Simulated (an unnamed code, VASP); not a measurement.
## MgSnO2 in VASP and in the unnamed code

The input INCAR:

```
ALGO     = Normal         # electronic algorithm
EDIFF    = 1E-6           # SCF threshold, eV
EDIFFG   = -0.01          # ionic threshold
ENCUT    = 600            # plane-wave cutoff, eV
GGA      = PE             # functional
IBRION   = 2              # ionic algorithm
ISIF     = 3              # what is computed and relaxed
ISMEAR   = 0              # smearing method
LASPH    = True           # aspherical terms in the spheres
LCHARG   = False          # write CHGCAR
LREAL    = False          # projectors in reciprocal space
LWAVE    = False          # write WAVECAR
NELM     = 80             # most SCF steps
NSW      = 100            # ionic steps
PREC     = Accurate       # precision mode
SIGMA    = 0.02           # smearing width, eV
```

File KPOINTS:

```
k-points
0
Gamma
  10 10 10
```

POSCAR

```
MgSnO2
1.0
   -1.9368771931      1.9368771931      4.6984789579
    1.9368771931     -1.9368771931      4.6984789579
    1.9368771931      1.9368771931     -4.6984789579
Mg Sn O
1 1 2
Direct
    0.5772117977      0.5772117977      0.0000000000
    0.8999979679      0.8999979679      0.0000000000
    0.0112184146      0.5112184146      0.5000000000
    0.5112184146      0.0112184146      0.5000000000
```

Input for the unnamed code:

```yaml
crystal:
  lattice:
    - [-1.9368771931, 1.9368771931, 4.6984789579]
    - [1.9368771931, -1.9368771931, 4.6984789579]
    - [1.9368771931, 1.9368771931, -4.6984789579]
  atoms:
    - { symbol: Mg, position: [0.5772117977, 0.5772117977, 0.0] }
    - { symbol: Sn, position: [0.8999979679, 0.8999979679, 0.0] }
    - { symbol: O, position: [0.0112184146, 0.5112184146, 0.5] }
    - { symbol: O, position: [0.5112184146, 0.0112184146, 0.5] }
basis:
  ecutwfc: 420
kpoints:
  mp_grid: { grid: [10, 10, 10] }
hamiltonian:
  xc: pbe
scf:
  occupations: { method: gaussian, width: 0.02 }
output:
  forces: true
  stress: true
  eigenvalues: true
relax:
  adjacent_minimum: "off"
  f_tol: 0.01
  max_steps: 80
  cell: { stress_tol: 0.05 }
```

Change from the starting cell: the structure that the rattled cell fell into.

Alike in both runs: task relaxation of cell and atoms; functional PBE; k mesh 10 × 10 × 10; occupations gaussian, width 0.02 eV; no spin polarisation.

```csv
,VASP,unnamed code
version,VASP 6.6.1,unnamed code
potentials or method,"VASP PAW PBE potentials, release 64 (Mg, Sn_d, O)","scalar-relativistic, plane waves, PAW"
plane-wave cutoff (eV),600,420
valence electrons in the cell,28,36
```

|  | VASP | unnamed code | unnamed code less VASP |
| --- | --- | --- | --- |
| gap on the k mesh at the Fermi level, each at its own relaxed structure (eV) | 1.80 | 1.82 | +0.016 |
| relaxed volume (Å³/atom) | 17.57 | 17.63 | +0.062 |
| relaxed length of the cell vector where the two differ most in proportion (Å) | 5.428 | 5.441 | +0.0126 |

VASP's potentials hold 28 valence electrons a cell and the unnamed code's 36, so a difference there can come from the potentials and not from the codes.

Time and hardware:

|  | VASP | unnamed code |
| --- | --- | --- |
| wall time | not given | 102 s |
| run on | 1 core | 1 thread |
| processor | Intel Xeon Platinum 8488C (Sapphire Rapids) | Intel Xeon at 2.7 GHz |
| launch command | `mpirun -np 1 vasp_std > vasp.out` | `dft run input.yaml --threads 1 --pin off --max-ram 2560MiB --backend cpu --events-out ev --progress --plain --runs-dir out` |

Each time is that of a single run on a shared host, so it is rough. The unnamed code's time covers its whole relaxation, of 6 steps. The unnamed code was a development build.
